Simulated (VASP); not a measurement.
Write the native input for VASP 6.6.1 that does the following.

| Item | Value |
| --- | --- |
| Task | single point |
| Functional | PBE |
| Potentials or basis | VASP PAW PBE potentials, release 64 (W_sv, S) |
| Cutoff | 520 eV |
| k mesh | 10 × 10 × 3 |
| Occupations | fermi-dirac, width 0.05 eV |
| Spin | no spin polarisation |
| Hubbard terms | W d U = 5.0 eV |
| Dipole correction | no |
| Further INCAR settings | ALGO = Normal; EDIFF = 1e-07; NBANDS = 35 |

The structure of WS2 lies in POSCAR:

```
WS2
1.0
    3.1800000000      0.0000000000      0.0000000000
   -1.5900000000      2.7539607840      0.0000000000
    0.0000000000      0.0000000000     12.5000000000
W S
2 4
Direct
    0.6666666667      0.3333333333      0.7500000000
    0.3333333333      0.6666666667      0.2500000000
    0.6666666667      0.3333333333      0.3750000000
    0.3333333333      0.6666666667      0.8750000000
    0.6666666667      0.3333333333      0.1250000000
    0.3333333333      0.6666666667      0.6250000000
```

These files were run (other wordings do the same):

INCAR

```
SYSTEM = WS2
PREC = Accurate
ENCUT = 520
EDIFF = 1E-7
ISMEAR = -1
SIGMA = 0.05
LREAL = .False.
LASPH = .True.
NELM = 150
ALGO = Normal
ISIF = 2
LWAVE = .False.
LCHARG = .False.
LMAXMIX = 4
LDAU = .True.
LDAUTYPE = 2
LDAUL = 2 -1
LDAUU = 5 0
LDAUJ = 0 0
LDAUPRINT = 1
GGA = PE
NBANDS = 35
```

KPOINTS

```
regular mesh
0
Gamma
  10 10 3
  0 0 0
```

Potentials or basis: VASP PAW PBE potentials, release 64 (W_sv, S).

Run with:

```sh
$ cat potpaw_PBE.64/W_sv/POTCAR potpaw_PBE.64/S/POTCAR > POTCAR
$ mpirun -np 1 vasp_std > vasp.out
```

Results of the run:

```
Pressure               : 6.4 GPa
Largest force          : 0.611 eV/Å
Band gap on the k mesh : 1.16 eV (least direct gap 2.01 eV)
```

Caveat: the cell stands under pressure; spin-orbit coupling is left out, which moves the levels of the heavy elements; this functional lacks dispersion, which binds layers or chains, so the pressure and a relaxed spacing across them are unreliable.

Wall time 110 s on 1 thread of Oxide Virtual Turin-like Processor (shared host), peak memory 0.23 GiB.
